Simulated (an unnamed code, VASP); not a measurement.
## One calculation of TaRu2, two programs

Contents of INCAR:

```
PREC = Accurate
ENCUT = 600
EDIFF = 1E-6
ISMEAR = 0
SIGMA = 0.1
LREAL = False
LASPH = True
NELM = 100
ALGO = Fast
ISIF = 3
LWAVE = False
LCHARG = False
GGA = PE
IBRION = 2
NSW = 100
EDIFFG = -0.01
KPAR = 4
```

File KPOINTS:

```
Automatic mesh
0
Gamma
  20 20 20
```

POSCAR

```
TaRu2
1.0
   -1.5655260597      1.5655260597      4.7913998390
    1.5655260597     -1.5655260597      4.7913998390
    1.5655260597      1.5655260597     -4.7913998390
Ta Ru
1 2
Direct
    0.5000000000      0.5000000000      0.0000000000
    0.8460469459      0.8460469459      0.0000000000
    0.1539530541      0.1539530541      0.0000000000
```

Input for the unnamed code:

```yaml
crystal:
  lattice:
    - [-1.5655260597, 1.5655260597, 4.791399839]
    - [1.5655260597, -1.5655260597, 4.791399839]
    - [1.5655260597, 1.5655260597, -4.791399839]
  atoms:
    - { symbol: Ta, position: [0.5, 0.5, 0.0] }
    - { symbol: Ru, position: [0.8460469459, 0.8460469459, 0.0] }
    - { symbol: Ru, position: [0.1539530541, 0.1539530541, 0.0] }
basis:
  ecutwfc: 420
kpoints:
  mp_grid: { grid: [20, 20, 20] }
hamiltonian:
  xc: pbe
scf:
  occupations: { method: gaussian, width: 0.1 }
output:
  forces: true
  stress: true
  eigenvalues: true
  write_density: true
  write_potential: true
  elf: true
  volumetric_format: npy
relax:
  adjacent_minimum: "off"
  f_tol: 0.01
  max_steps: 80
  cell: { stress_tol: 0.05 }
```

Alike in both runs: task relaxation of cell and atoms; functional PBE; k mesh 20 × 20 × 20; occupations gaussian, width 0.1 eV; no spin polarisation.

```csv
,VASP,unnamed code
version,VASP 6.6.1,unnamed code
potentials or method,"VASP PAW PBE potentials, release 64 (Ta_pv, Ru_pv)","scalar-relativistic, plane waves, PAW"
plane-wave cutoff (eV),600,420
valence electrons in the cell,39,45
```

```csv
,VASP,unnamed code,unnamed code less VASP
"gap on the k mesh at the Fermi level, each at its own relaxed structure (eV)",none,none,-
relaxed volume (Å³/atom),15.66,15.66,-0.006
relaxed length of the cell vector where the two differ most in proportion (Å),5.277,5.277,+0.0004
```

A gap of «none» marks a metal or a gap that the smearing closes. VASP's potentials hold 39 valence electrons a cell and the unnamed code's 45, so a difference there can come from the potentials and not from the codes.

Neither program's run includes spin-orbit coupling.

Run times:

|  | unnamed code | VASP |
| --- | --- | --- |
| wall time | 6.9 min | not given |
| run on | 1 thread | 4 cores (one MPI rank each) |
| processor | Intel Xeon at 2.5 GHz (Skylake/Cascade Lake) | virtual AMD Turin |
| launch command | `dft run input.yaml --threads 1 --pin off --max-ram 2560MiB --backend cpu --events-out ev --progress --plain --runs-dir out` | `mpirun -np 4 vasp_std > vasp.out` |

Each run was timed once on a host shared with other jobs, which can slow it. The unnamed code's time covers its whole relaxation, of 4 steps. The unnamed code was a development build. These times show the scale of the cost.
